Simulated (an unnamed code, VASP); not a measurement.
## One calculation of SnSe2, two programs

Contents of INCAR:

```
  PREC = Accurate
  ENCUT = 600
  EDIFF = 1E-6
  ISMEAR = 0
  SIGMA = 0.01
  LREAL = False
  LASPH = True
  NELM = 80
  ALGO = Normal
  ISIF = 3
  LWAVE = False
  LCHARG = False
  GGA = RP
  IBRION = 2
  NSW = 80
  EDIFFG = -0.05
```

Contents of KPOINTS:

```
regular mesh
0
Gamma
  6 6 4
```

File POSCAR:

```
SnSe2
1.0
    3.8110000000      0.0000000000      0.0000000000
   -1.9055000000      3.3004200000      0.0000000000
    0.0000000000      0.0000000000      6.1360000000
Sn Se
1 2
Direct
    0.0000000000      0.0000000000      0.0000000000
    0.3333333333      0.6666666667      0.2490000000
    0.6666666667      0.3333333333      0.7510000000
```

Input for the unnamed code:

```yaml
crystal:
  lattice:
    - [3.811, 0.0, 0.0]
    - [-1.9055, 3.30042, 0.0]
    - [0.0, 0.0, 6.136]
  atoms:
    - { symbol: Sn, position: [0.0, 0.0, 0.0] }
    - { symbol: Se, position: [0.3333333333333333, 0.6666666666666666, 0.249] }
    - { symbol: Se, position: [0.6666666666666666, 0.3333333333333333, 0.751] }
basis:
  ecutwfc: 476.19925930478996
kpoints:
  mp_grid:
    grid: [6, 6, 4]
hamiltonian:
  xc: rpbe
  dispersion: none
scf:
  occupations:
    method: fixed
relax:
  f_tol: 0.05
  cell: {}
```

Alike in both runs: task relaxation of cell and atoms; functional RPBE; k mesh 6 × 6 × 4; no spin polarisation.

|  | VASP | unnamed code |
| --- | --- | --- |
| version | VASP 6.6.1 | unnamed code |
| potentials or method | VASP PAW PBE potentials, release 64 (Sn_d, Se), cutoff 600 eV | plane waves, PAW |
| occupations | gaussian, width 0.01 eV | fixed |
| valence electrons in the cell | 26 | 46 |

```csv
,VASP,unnamed code,unnamed code less VASP
relaxed volume (Å³/atom),36.30,36.69,+0.392
relaxed cell length with the largest relative difference (Å),8.190,8.288,+0.0977
```

VASP's potentials were made for PBE, not for RPBE. VASP's potentials hold 26 valence electrons a cell and the unnamed code's 46, so a difference there can come from the potentials and not from the codes.

Noted on VASP's run: the volume moved by over 15 %.
